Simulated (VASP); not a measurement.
Set up this calculation in VASP 6.6.1, as the native input.

| Quantity | Value |
| --- | --- |
| Task | single point |
| Functional | LDA |
| Potentials or basis | VASP PAW LDA potentials, release 64 (Li_sv) |
| Cutoff | 520 eV |
| k mesh | 22 × 22 × 22 |
| Occupations | gaussian, width 0.15 eV |
| Spin | no spin polarisation |
| Dipole correction | no |
| Further INCAR settings | ALGO = Fast; EDIFF = 1e-06; NBANDS = 8 |

The structure of Li lies in POSCAR:

```
Li
1.0
   -2.5723388102      1.8373848644      1.8373848644
    1.8373848644     -2.5723388102      1.8373848644
    1.8373848644      1.8373848644     -2.5723388102
Li
1
Direct
    0.0000000000      0.0000000000      0.0000000000
```

This cell differs from its parent crystal: ratio of the length along [111] to the lengths across it x 0.5, volume and fractional coordinates fixed.

These files were run (other wordings do the same):

INCAR

```
SYSTEM = Li
PREC = Accurate ; ENCUT = 520
EDIFF = 1E-6 ; ISMEAR = 0
SIGMA = 0.15 ; LREAL = .FALSE.
LASPH = .TRUE. ; NELM = 60
ALGO = Fast ; ISIF = 2
LWAVE = .FALSE. ; LCHARG = .FALSE.
NBANDS = 8
```

KPOINTS

```
Automatic mesh
0
G
  22 22 22
  0 0 0
```

Potentials or basis: VASP PAW LDA potentials, release 64 (Li_sv).

Run with:

```console
$ cat potpaw_LDA.64/Li_sv/POTCAR > POTCAR
$ mpirun -np 1 vasp_std > vasp.out
```

It gave:

```json
{
 "Band gap on the k mesh": "zero (an odd number of electrons rules out a gap without spin polarisation)"
}
```

Wall time 100 s on 1 thread of Intel(R) Xeon(R) 6975P-C (Granite Rapids), on a shared host, peak memory 0.24 GiB.
